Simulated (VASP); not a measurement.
# KMg2Ti: single point with PBE

KMg2Ti:

```xyz
8
Lattice="3.2099 0.0000 0.0000 -1.6050 2.7799 0.0000 0.0000 0.0000 22.9968" Properties=species:S:1:pos:R:3 pbc="T T T"
K     0.0000    1.8533   17.2476
K     1.6050    0.9266    5.7492
Mg    0.0000    1.8533    9.0672
Mg    1.6050    0.9266   20.5657
Mg    1.6050    0.9266   13.9296
Mg    0.0000    1.8533    2.4312
Ti    0.0000    0.0000   11.4984
Ti    0.0000    0.0000    0.0000
```

```
Program                : VASP 6.6.1
Task                   : single point
Functional             : PBE
Potentials or basis    : VASP PAW PBE potentials, release 64 (K_sv, Mg, Ti_sv)
Cutoff                 : 520 eV
k mesh                 : 6 × 6 × 1
Occupations            : gaussian, width 0.1 eV
Spin                   : no spin polarisation
Dipole correction      : no
Further INCAR settings : ALGO = Fast; EDIFF = 1e-07; NBANDS = 35
```

The pressure is 0.2 GPa. The band gap on the k mesh is zero (bands 25 and 26 overlap by 0.41 eV).

Forces in eV/Å, atoms in the order of the input:
```
K    0.000  0.000  0.000
K    0.000  0.000  0.000
Mg   0.000  0.000  0.003
Mg   0.000  0.000  0.003
Mg   0.000  0.000 -0.003
Mg   0.000  0.000 -0.003
Ti   0.000  0.000  0.000
Ti   0.000  0.000  0.000
```

Stress tensor (GPa, compression positive):
```
 0.27  0.00  0.00
 0.00  0.27  0.00
 0.00  0.00 -0.08
```

Levels at points of the mesh, in eV from the Fermi level:
| k point | band 23 | band 24 | band 25 | band 26 | band 27 | band 28 | band 29 | band 30 |
| --- | --- | --- | --- | --- | --- | --- | --- | --- |
| (0.00, 0.00, 0.00) | -1.91 | -1.03 | -0.55 | -0.18 | 0.78 | 0.88 | 0.88 | 0.88 |
| (0.50, 0.00, 0.00) | -0.52 | -0.46 | -0.38 | -0.31 | 0.52 | 0.69 | 0.78 | 1.24 |

Wall time 3.6 min on 1 thread of Intel(R) Xeon(R) 6975P-C (Granite Rapids), with other jobs on the host, peak memory 0.34 GiB.

Caveat: the k points lie up to 0.38 Å⁻¹ apart.
